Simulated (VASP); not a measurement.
Write the native input for VASP 6.6.1 that does the following.

| Item | Value |
| --- | --- |
| Task | single point |
| Functional | LDA |
| Potentials or basis | VASP PAW LDA potentials, release 64 (Ge_d) |
| Cutoff | 520 eV |
| k mesh | 8 × 6 × 1 |
| Occupations | fermi-dirac, width 0.02 eV |
| Spin | no spin polarisation |
| Dipole correction | yes |
| Further INCAR settings | ALGO = Normal; EDIFF = 1e-06; NBANDS = 51 |

The structure of Ge lies in POSCAR:

```
Ge
1.0
    3.9751430018      0.0000000000      0.0000000000
    0.0000000000      5.6217011455      0.0000000000
    0.0000000000      0.0000000000     19.9751000000
Ge
6
Direct
    0.7500000000      0.1187605025      0.4032256546
    0.2500000000      0.8812394975      0.4032256546
    0.2500000000      0.6230132001      0.5000000002
    0.7500000000      0.3769867999      0.5000000002
    0.7500000000      0.1187605026      0.5967743452
    0.2500000000      0.8812394974      0.5967743452
```

These files were run (other wordings do the same):

INCAR

```
PREC = Accurate
ENCUT = 520
EDIFF = 1E-6
ISMEAR = -1
SIGMA = 0.02
LREAL = F
LASPH = T
NELM = 100
ALGO = Normal
ISIF = 2
LWAVE = F
LCHARG = F
LDIPOL = T
IDIPOL = 3
DIPOL = 0.5 0.5 0.500
GGA = CA
NBANDS = 51
```

KPOINTS

```
Automatic mesh
0
Gamma
  8 6 1
```

Potentials or basis: VASP PAW LDA potentials, release 64 (Ge_d).

Run with:

```bash
$ cat potpaw_LDA.64/Ge_d/POTCAR > POTCAR
$ mpirun -np 1 vasp_std > vasp.out
```

Results of the run:

```
Largest force          : 0.016 eV/Å
Band gap on the k mesh : zero (bands 42 and 43 overlap by 0.31 eV)
```

Run time: 13 min on 1 thread of Intel(R) Xeon(R) Processor (Emerald Rapids) (shared host), peak memory 0.54 GiB.
